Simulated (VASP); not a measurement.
The system is KCl.

```
K Cl
1.0
     0.00000    3.18918    3.18918
     3.18918    0.00000    3.18918
     3.18918    3.18918    0.00000
K Cl
1 1
Cartesian
  0.0000 0.0000 0.0000
  3.1892 3.1892 3.1892
```

* Program: VASP 6.6.1
* Task: relaxation of cell and atoms
* Functional: PBE
* Dispersion: D3(BJ)
* Potentials or basis: VASP PAW PBE potentials, release 64 (K_sv, Cl)
* Cutoff: 500 eV
* k mesh: 6 × 6 × 6
* Occupations: gaussian, width 0.02 eV
* Spin: no spin polarisation

At the start: pressure -0.9 GPa; volume 32.44 Å³/atom.

Problem. How do energy, volume and symmetry change on relaxing?

Solution. Over 4 steps the energy falls by 4.9 meV/atom and the volume is 30.77 Å³/atom (-5.1 %); space group Fm-3m (No. 225, to 0.1 Å) before and after.

The path:
| step | energy change (eV) | largest force (eV/Å) | pressure (GPa) | volume (Å³) |
| --- | --- | --- | --- | --- |
| 1 | 0.0000 | 0.0000 | -0.89 | 64.87 |
| 2 | -0.0072 | 0.0000 | -0.48 | 63.20 |
| 3 | -0.0097 | 0.0000 | -0.04 | 61.68 |
| 4 | -0.0097 | 0.0000 | 0.00 | 61.55 |

Final structure:
```cif
data_structure
_symmetry_space_group_name_H-M 'P 1'
_symmetry_Int_Tables_number 1
_cell_length_a 4.4317
_cell_length_b 4.4317
_cell_length_c 4.4317
_cell_angle_alpha 60.000
_cell_angle_beta 60.000
_cell_angle_gamma 60.000
_cell_volume 61.55
loop_
_atom_site_label
_atom_site_type_symbol
_atom_site_fract_x
_atom_site_fract_y
_atom_site_fract_z
_atom_site_occupancy
K1 K 0.00000 0.00000 0.00000 1
Cl1 Cl 0.50000 0.50000 0.50000 1
```

The PBE+D3(BJ) cell relaxation behind this (2 atoms in its input) took 46 s on one MPI rank of Intel Xeon 8481C. The command was `mpirun -np 1 vasp_std > vasp.out`. The host was shared with other jobs.
